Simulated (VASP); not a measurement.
# SiW2 (Fd-3m) in VASP: further runs

The runs below take SiW2 through single point, relaxation of cell and atoms, with PBE.

All numbers are computed with VASP 6.6.1; they aren't measurements. Logs are shortened: lines on timing, memory, paths and dates and some standing lists are left out, and cuts for length are marked.

## (1) The cell of the first run

It takes space group Fd-3m (No. 227, cubic). Conventional cell: a = 7.405 Å, b = 7.405 Å, c = 7.405 Å, α = 90.00°, β = 90.00°, γ = 90.00°. Si (site symmetry -43m) has 12 W at 3.07 Å and 4 Si at 3.21 Å within 4.0 Å. W (site symmetry -3m) has 6 W at 2.62 Å and 6 Si at 3.07 Å within 3.5 Å.

The cell was generated, and may not be a known phase.

## (2) Single point, PBE

The input, INCAR:

```
SYSTEM = SiW2
ALGO     = Normal         ! electronic algorithm
EDIFF    = 1E-6           ! SCF threshold, eV
ENCUT    = 500            ! plane-wave cutoff, eV
GGA      = PE             ! functional
GGA_COMPAT= .False.      
ISIF     = 2              ! what is computed and relaxed
ISMEAR   = 0              ! smearing method
LASPH    = .True.         ! aspherical terms in the spheres
LCHARG   = .False.        ! write CHGCAR
LREAL    = .False.        ! projectors in reciprocal space
LWAVE    = .False.        ! write WAVECAR
NBANDS   = 41             ! bands
NELM     = 120            ! most SCF steps
PREC     = Accurate       ! precision mode
SIGMA    = 0.2            ! smearing width, eV
```

The input, KPOINTS:

```
k-points
0
Gamma
  4 4 4
  0 0 0
```

The input, POSCAR:

```
SiW2
1.0
    0.0000000000      3.7025226992      3.7025226992
    3.7025226992      0.0000000000      3.7025226992
    3.7025226992      3.7025226992      0.0000000000
Si W
2 4
Direct
    0.5000000000      0.5000000000      0.5000000000
    0.7500000000      0.7500000000      0.7500000000
    0.1250000000      0.1250000000      0.1250000000
    0.6250000000      0.1250000000      0.1250000000
    0.1250000000      0.6250000000      0.1250000000
    0.1250000000      0.1250000000      0.6250000000
```

Potentials or basis: VASP PAW PBE potentials, release 64 (Si, W_sv).

Command:

```console
cat potpaw_PBE.64/Si/POTCAR potpaw_PBE.64/W_sv/POTCAR > POTCAR
mpirun -np 1 vasp_std > vasp.out
```

OUTCAR:

```text
SYSTEM = SiW2
   EDIFF = 1E-6
   ENCUT = 500
   GGA = PE
   ISIF = 2
   ISMEAR = 0
   LASPH = .True.
   LREAL = .False.
   NELM = 120
   PREC = Accurate

 ion  position               nearest neighbor table
   1  0.500  0.500  0.500-   5 3.07   6 3.07   4 3.07   6 3.07   3 3.07   3 3.07   3 3.07   4 3.07
                             5 3.07   6 3.07   5 3.07   4 3.07
   2  0.750  0.750  0.750-   4 3.07   6 3.07   5 3.07   6 3.07   3 3.07   6 3.07   3 3.07   3 3.07
                             4 3.07   5 3.07   4 3.07   5 3.07
   3  0.125  0.125  0.125-   4 2.62   5 2.62   6 2.62   6 2.62   5 2.62   4 2.62   1 3.07   2 3.07
                             1 3.07   2 3.07   1 3.07   2 3.07
   4  0.625  0.125  0.125-   3 2.62   6 2.62   5 2.62   3 2.62   5 2.62   6 2.62   2 3.07   1 3.07
                             2 3.07   1 3.07   1 3.07   2 3.07
   5  0.125  0.625  0.125-   3 2.62   6 2.62   3 2.62   4 2.62   6 2.62   4 2.62   1 3.07   2 3.07
                             2 3.07   1 3.07   1 3.07   2 3.07
   6  0.125  0.125  0.625-   3 2.62   3 2.62   4 2.62   5 2.62   5 2.62   4 2.62   1 3.07   2 3.07
                             1 3.07   2 3.07   1 3.07   2 3.07

  LATTYP: Found a face centered cubic cell.
 ALAT       =     7.4050453984

  Lattice vectors:

 A1 = (   0.0000000000,   3.7025226992,   3.7025226992)
 A2 = (   3.7025226992,   0.0000000000,   3.7025226992)
 A3 = (   3.7025226992,   3.7025226992,   0.0000000000)

Analysis of symmetry for initial positions (statically):
=====================================================================
 Subroutine PRICEL returns:
 Original cell was already a primitive cell.

 Routine SETGRP: Setting up the symmetry group for a
 face centered cubic supercell.

 Subroutine GETGRP returns: Found 48 space group operations
 (whereof 24 operations were pure point group operations)
 out of a pool of 48 trial point group operations.

The static configuration has the point symmetry T_d .
 The point group associated with its full space group is O_h .

Analysis of symmetry for dynamics (positions and initial velocities):
=====================================================================
 Subroutine PRICEL returns:
 Original cell was already a primitive cell.

 Routine SETGRP: Setting up the symmetry group for a
 face centered cubic supercell.

 Subroutine GETGRP returns: Found 48 space group operations
 (whereof 24 operations were pure point group operations)
 out of a pool of 48 trial point group operations.

The dynamic configuration has the point symmetry T_d .
 The point group associated with its full space group is O_h .

 Subroutine INISYM returns: Found 48 space group operations
 (whereof 24 operations are pure point group operations),
 and found     1 'primitive' translations

----------------------------------------------------------------------------------------

                                     Primitive cell

  volume of cell :     101.5134

  direct lattice vectors                    reciprocal lattice vectors
     0.000000000  3.702522699  3.702522699    -0.135043061  0.135043061  0.135043061
     3.702522699  0.000000000  3.702522699     0.135043061 -0.135043061  0.135043061
     3.702522699  3.702522699  0.000000000     0.135043061  0.135043061 -0.135043061

  length of vectors
     5.236157816  5.236157816  5.236157816     0.233901443  0.233901443  0.233901443

  position of ions in fractional coordinates (direct lattice)
     0.500000000  0.500000000  0.500000000
     0.750000000  0.750000000  0.750000000
     0.125000000  0.125000000  0.125000000
     0.625000000  0.125000000  0.125000000
     0.125000000  0.625000000  0.125000000
     0.125000000  0.125000000  0.625000000

  ion indices of the primitive-cell ions
   primitive index   ion index
                 1           1
                 2           2
                 3           3
                 4           4
                 5           5
                 6           6

----------------------------------------------------------------------------------------

 KPOINTS: k-points

Automatic generation of k-mesh.
 Grid dimensions read from file:
 generate k-points for:    4    4    4

 Generating k-lattice:

  Cartesian coordinates                     Fractional coordinates (reciprocal lattice)
    -0.033760765  0.033760765  0.033760765     0.250000000  0.000000000  0.000000000
     0.033760765 -0.033760765  0.033760765     0.000000000  0.250000000  0.000000000
     0.033760765  0.033760765 -0.033760765     0.000000000  0.000000000  0.250000000

  Length of vectors
     0.058475361  0.058475361  0.058475361

  Shift w.r.t. Gamma in fractional coordinates (k-lattice)
     0.000000000  0.000000000  0.000000000

 Subroutine IBZKPT returns following result:
 ===========================================

 Found      8 irreducible k-points:

 Following reciprocal coordinates:
            Coordinates               Weight
  0.000000  0.000000  0.000000      1.000000
  0.250000  0.000000  0.000000      8.000000
  0.500000  0.000000  0.000000      4.000000
  0.250000  0.250000  0.000000      6.000000
  0.500000  0.250000  0.000000     24.000000
 -0.250000  0.250000  0.000000     12.000000
  0.500000  0.500000  0.000000      3.000000
 -0.250000  0.500000  0.250000      6.000000
   k-points           NKPTS =      8   k-points in BZ     NKDIM =      8   number of bands    NBANDS=     41
   number of dos      NEDOS =    301   number of ions     NIONS =      6
   total plane-waves  NPLWV =  64000
   dimension x,y,z NGX =    40 NGY =   40 NGZ =   40
   dimension x,y,z NGXF=    80 NGYF=   80 NGZF=   80
   ions per type =               2   4
   NGX,Y,Z   is equivalent  to a cutoff of  12.70, 12.70, 12.70 a.u.
   NGXF,Y,Z  is equivalent  to a cutoff of  25.40, 25.40, 25.40 a.u.
 SYSTEM =  SiW2
   PREC   = accura    normal or accurate (medium, high low for compatibility)
   ISTART =      0    job   : 0-new  1-cont  2-samecut
   ICHARG =      2    charge: 1-file 2-atom 10-const
   ISPIN  =      1    spin polarized calculation?
   LNONCOLLINEAR =      F non collinear calculations
   LSORBIT =      F    spin-orbit coupling
   LASPH  =      T    aspherical Exc in radial PAW
   ENCUT  =  500.0 eV  36.75 Ry    6.06 a.u.   9.55  9.55  9.55*2*pi/ulx,y,z
   NELM   =    120;   NELMIN=  2; NELMDL= -5     # of ELM steps
   EDIFF  = 0.1E-05   stopping-criterion for ELM
   LREAL  =      F    real-space projection
[... 7 lines left out ...]
   TEBEG  =    0.0;   TEEND  =   0.0 temperature during run
   PSTRESS=    0.0 pullay stress
   NELECT =      64.0000    total number of electrons
   NUPDOWN=      -1.0000    fix difference up-down
   EMIN   =  10.00;   EMAX   =-10.00  energy-range for DOS
   EFERMI =   0.00;   METHOD = LEGACY
   ISMEAR =     0;   SIGMA  =   0.20  broadening in eV -4-tet -1-fermi 0-gaus
   EFERMI_NEDOS =   21; number of points for ismear=-14 and -15
   IALGO  =     38    algorithm
   IMIX   =      4    mixing-type and parameters
     AMIX     =   0.40;   BMIX     =  1.00
     AMIX_MAG =   1.60;   BMIX_MAG =  1.00
  volume/ion in A,a.u.               =      16.92       114.17
  Fermi-wavevector in a.u.,A,eV,Ry     =   1.403763  2.652727 26.810964  1.970550
  Thomas-Fermi vector in A             =   2.526392
   LORBIT       =      0    0 simple, 1 ext, 2 COOP (PROOUT), +10 PAW based schemes
   GGA     = PE    functional components
   LHFCALC =     F    Hartree Fock is set to
   AEXX    =    0.0000 exact exchange contribution
   IVDW    =     0    specifies the selected vdW correction
   LEPSILON=     F    determine dielectric tensor
   LRPA    =     F    only Hartree local field effects (RPA)
 non-spin polarized calculation
 Gauss-broadening in eV      SIGMA  =   0.20
  energy-cutoff  :      500.00
  volume of cell :      101.51
 maximum number of plane-waves:      2637
 NGX is ok and might be reduce to    40

 number of electron      64.0000009 magnetization

 Free energy of the ion-electron system (eV)
  ---------------------------------------------------
  ext. energy  EPLUGINS =         0.00000000
  ---------------------------------------------------
  free energy    TOTEN  =       -58.02884487 eV

  energy without entropy =      -57.99942486  energy(sigma->0) =      -58.01413486

 E-fermi :   9.8287     XC(G=0): -12.2922

 val. band max:        9.6973996806   @ k =   0.5000   0.0000   0.0000
 cond. band min:      10.0372910602   @ k =   0.5000   0.2500   0.0000
 fundamental gap:      0.3398913796
 Fermi energy:         9.8286907105

 k-point     1 :       0.0000    0.0000    0.0000
  band No.  band energies     occupation
      1     -64.3071      2.00000
      2     -64.0998      2.00000
      3     -64.0998      2.00000
      4     -64.0998      2.00000
      5     -29.7937      2.00000
      6     -28.9827      2.00000
[... 33 lines left out ...]
     40      12.6483      0.00000
     41      12.6483      0.00000

 k-point     2 :       0.2500    0.0000    0.0000
  band No.  band energies     occupation
      1     -64.2856      2.00000
      2     -64.1218      2.00000
      3     -64.0998      2.00000
      4     -64.0998      2.00000
      5     -29.6284      2.00000
      6     -28.9169      2.00000
[... 33 lines left out ...]
     40      12.7264      0.00000
     41      12.8213      0.00000

 k-point     3 :       0.5000    0.0000    0.0000
  band No.  band energies     occupation
      1     -64.2557      2.00000
      2     -64.1521      2.00000
      3     -64.0998      2.00000
      4     -64.0998      2.00000
      5     -29.4519      2.00000
      6     -28.8657      2.00000
[... 33 lines left out ...]
     40      11.8736      0.00000
     41      12.2117      0.00000

 k-point     4 :       0.2500    0.2500    0.0000
  band No.  band energies     occupation
      1     -64.2770      2.00000
      2     -64.1305      2.00000
      3     -64.0998      2.00000
      4     -64.0998      2.00000
      5     -29.5533      2.00000
      6     -28.9879      2.00000
[... 33 lines left out ...]
     40      12.6196      0.00000
     41      13.2600      0.00000

 k-point     5 :       0.5000    0.2500    0.0000
  band No.  band energies     occupation
      1     -64.2406      2.00000
      2     -64.1674      2.00000
      3     -64.0998      2.00000
      4     -64.0998      2.00000
      5     -29.3072      2.00000
      6     -28.9191      2.00000
[... 33 lines left out ...]
     40      12.7606      0.00000
     41      13.2343      0.00000

 k-point     6 :      -0.2500    0.2500    0.0000
  band No.  band energies     occupation
      1     -64.2557      2.00000
      2     -64.1521      2.00000
      3     -64.0998      2.00000
      4     -64.0998      2.00000
      5     -29.4083      2.00000
      6     -28.8851      2.00000
[... 33 lines left out ...]
     40      12.9706      0.00000
     41      13.1148      0.00000

 k-point     7 :       0.5000    0.5000    0.0000
  band No.  band energies     occupation
      1     -64.2041      2.00000
      2     -64.2041      2.00000
      3     -64.0998      2.00000
      4     -64.0998      2.00000
      5     -29.0998      2.00000
      6     -29.0998      2.00000
[... 33 lines left out ...]
     40      12.3645      0.00000
     41      13.1488      0.00000

 k-point     8 :      -0.2500    0.5000    0.2500
  band No.  band energies     occupation
      1     -64.2041      2.00000
      2     -64.2041      2.00000
      3     -64.0998      2.00000
      4     -64.0998      2.00000
      5     -29.0457      2.00000
      6     -29.0457      2.00000
[... 33 lines left out ...]
     40      13.0190      0.00000
     41      13.5733      0.00000

------------------------ aborting loop because EDIFF is reached ----------------------------------------

  FORCE on cell =-STRESS in cart. coord.  units (eV):
  Direction    XX          YY          ZZ          XY          YZ          ZX
  --------------------------------------------------------------------------------------
  -------------------------------------------------------------------------------------
  Total        0.2515827      0.2515827      0.2515827     -0.0000000      0.0000000     -0.0000000
  in kB        3.9707108      3.9707108      3.9707108     -0.0000000      0.0000000     -0.0000000
  external PRESSURE =       3.9707108 kB  Pullay stress =       0.0000000 kB

 VOLUME and BASIS-vectors are now :
 -----------------------------------------------------------------------------
  energy-cutoff  :      500.00
  volume of cell :      101.51
      direct lattice vectors                 reciprocal lattice vectors
     0.000000000  3.702522699  3.702522699    -0.135043061  0.135043061  0.135043061
     3.702522699  0.000000000  3.702522699     0.135043061 -0.135043061  0.135043061
     3.702522699  3.702522699  0.000000000     0.135043061  0.135043061 -0.135043061

 POSITION                                       TOTAL-FORCE (eV/Angst)
 -----------------------------------------------------------------------------------
      3.70252      3.70252      3.70252         0.000000      0.000000      0.000000
      5.55378      5.55378      5.55378        -0.000000     -0.000000     -0.000000
      0.92563      0.92563      0.92563         0.000000      0.000000     -0.000000
      0.92563      2.77689      2.77689         0.000000      0.000000     -0.000000
      2.77689      0.92563      2.77689         0.000000      0.000000     -0.000000
      2.77689      2.77689      0.92563         0.000000      0.000000     -0.000000
 -----------------------------------------------------------------------------------
    total drift:                                0.000000     -0.000000      0.000000

  FREE ENERGIE OF THE ION-ELECTRON SYSTEM (eV)
  ---------------------------------------------------
  free  energy   TOTEN  =       -58.0288448708 eV

  energy  without entropy=      -57.9994248583  energy(sigma->0) =      -58.01413486
```

It took 39 s on 1 thread of Intel Xeon 8481C, shared host; peak memory 0.24 GiB.

What came out:

```yaml
Free_energy: -58.0288 eV
Pressure: 0.4 GPa
Band_gap_on_the_k_mesh: zero (bands 32 and 33 overlap by 2.74 eV)
```

Caveat: the k points lie up to 0.37 Å⁻¹ apart, too coarse for converged energies and pressures of a metal; spin-orbit coupling is left out, which moves the levels of the heavy elements.

(Part 1 of 2 ends here.)

The gap in the log of VASP goes by the Fermi energy; the results here count the filled bands.